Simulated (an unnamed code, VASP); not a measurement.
**B3C2: VASP beside the unnamed code**

```
B C
1.0
     1.29723    0.74896    6.01334
    -1.29723    0.74896    6.01334
     0.00000   -1.49792    6.01334
B C
3 2
Direct
  0.00000 0.00000 0.00000
  0.20950 0.20950 0.20950
  0.79050 0.79050 0.79050
  0.40000 0.40000 0.40000
  0.60000 0.60000 0.60000
```

Alike in both runs: task relaxation of cell and atoms; functional PBE; k mesh 6 × 6 × 6; occupations gaussian, width 0.1 eV; no spin polarisation.

```csv
,VASP,unnamed code
version,VASP 6.6.1,unnamed code
potentials or method,"VASP PAW PBE potentials, release 64 (B, C), cutoff 600 eV","scalar-relativistic, plane waves, PAW"
valence electrons in the cell,17,17
```

|  | VASP | unnamed code | unnamed code less VASP |
| --- | --- | --- | --- |
| gap on the k mesh at the Fermi level, each at its own relaxed structure (eV) | none | none | - |
| relaxed volume (Å³/atom) | 8.43 | 8.77 | +0.336 |
| relaxed cell length with the largest relative difference (Å) | 6.907 | 7.168 | +0.2603 |

A gap of «none» marks a metal or a gap that the smearing closes.

The k mesh is coarse, so the values compare programs but aren't converged. Noted on VASP's run: the volume moved by over 15 %.

Time and hardware:

|  | VASP | unnamed code |
| --- | --- | --- |
| wall time | not given | 61 s |
| run on | 1 core | 1 thread |
| processor | AMD EPYC 7R43 (Zen 3) | Intel Xeon Platinum 8259CL (Skylake/Cascade Lake) |
| launch command | `mpirun -np 1 vasp_std > vasp.out` | `dft run input.yaml --threads 1 --pin off --max-ram 2560MiB --backend cpu --events-out ev --progress --plain --runs-dir out` |

Each run was timed once on a shared host, so it is rough. The unnamed code's time covers its whole relaxation, of 20 steps. The unnamed code was a development build. These times show the scale of the cost.
